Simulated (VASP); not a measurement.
Input of a VASP 6.6.1 run:

File INCAR:

```
SYSTEM = Al2Ru
  PREC = Accurate
  ENCUT = 520
  EDIFF = 1E-6
  ISMEAR = 0
  SIGMA = 0.1
  LREAL = .False.
  LASPH = .True.
  NELM = 60
  ALGO = Fast
  ISIF = 2
  LWAVE = .False.
  LCHARG = .False.
  GGA = PS
  NBANDS = 29
```

File KPOINTS:

```
Automatic mesh
0
Gamma
  12 12 4
  0 0 0
```

POSCAR

```
Al2Ru
1.0
    3.1213577630      0.0000000000      0.0000000000
    0.0000000000      3.1213577630      0.0000000000
    0.1684620831      0.0000000000      8.4231041537
Al Ru
4 2
Direct
    0.5000000000      0.5000000000      0.1590760825
    0.0000000000      0.0000000000      0.3409239175
    0.0000000000      0.0000000000      0.6590760825
    0.5000000000      0.5000000000      0.8409239175
    0.0000000000      0.0000000000      0.0000000000
    0.5000000000      0.5000000000      0.5000000000
```

Potentials or basis: VASP PAW PBE potentials, release 64 (Al, Ru_pv).

Launch:

```sh
$ cat potpaw_PBE.64/Al/POTCAR potpaw_PBE.64/Ru_pv/POTCAR > POTCAR
$ mpirun -np 1 vasp_std > vasp.out
```

Problem. What does it give for the largest force?

Solution. 0.004 eV/Å.

Problem. Estimate the pressure.

Solution. 0.2 GPa.

Problem. Estimate the band gap on the k mesh.

Solution. Zero (bands 20 and 21 overlap by 0.16 eV).

Forces on the atoms (eV/Å):
```
Al   0.004  0.000 -0.001
Al  -0.004  0.000  0.001
Al   0.004  0.000 -0.001
Al  -0.004  0.000  0.001
Ru   0.000  0.000  0.000
Ru   0.000  0.000  0.000
```

Caveat: the cell differs from its parent crystal (shear of c along a, cell held: +2.0 %, then relaxed in part); the PAW data sets were made with another functional, which shifts forces and pressure a little.

The PBEsol single point behind this (6 atoms in its input) took 9.9 min of wall time on one MPI rank of Intel Xeon 8259CL. The host was shared, so the time is rough.
